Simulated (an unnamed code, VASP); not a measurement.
**MgO: VASP beside the unnamed code**

```xyz
2
Lattice="0.0000 2.1268 2.1268 2.1268 0.0000 2.1268 2.1268 2.1268 0.0000" Properties=species:S:1:pos:R:3 pbc="T T T"
Mg    0.0000    0.0000    0.0000
O     2.1268    2.1268    2.1268
```

Alike in both runs: task single point; functional HSE06; k mesh 8 × 8 × 8; occupations gaussian, width 0.02 eV; no spin polarisation.

```csv
,VASP,unnamed code
version,VASP 6.6.1,unnamed code
potentials or method,"VASP PAW PBE potentials, release 64 (Mg, O)","scalar-relativistic, plane waves, PAW"
plane-wave cutoff (eV),520,420
valence electrons in the cell,8,16
```

|  | VASP | unnamed code | unnamed code less VASP |
| --- | --- | --- | --- |
| gap on the k mesh at the Fermi level (eV) | 6.13 | 6.17 | +0.045 |
| least direct gap on the mesh (eV) | 6.13 | 6.17 | +0.045 |
| pressure (GPa) | -6.1 | -5.7 | +0.37 |

With one functional, cell and mesh, what is left measures potentials, basis and numerics. VASP's potentials hold 8 valence electrons a cell and the unnamed code's 16, so a difference there can come from the potentials and not from the codes. The unnamed code's warnings: stress exchange threshold loose, stress scf threshold loose.

Cost of the runs:

|  | VASP | unnamed code |
| --- | --- | --- |
| wall time | not given | 108 s |
| run on | 1 core | 1 thread |
| processor | Intel Xeon Platinum 8259CL (Skylake/Cascade Lake) | Arm Neoverse V1 |
| launch command | `mpirun -np 1 vasp_std > vasp.out` | `dft run input.yaml --threads 1 --pin off --max-ram 2560MiB --backend cpu --events-out ev --progress --plain --runs-dir out` |

Each time is that of a single run on a shared host, so it is rough. A time includes anything else that the run computed. The unnamed code was a development build. These times show the scale of the cost.
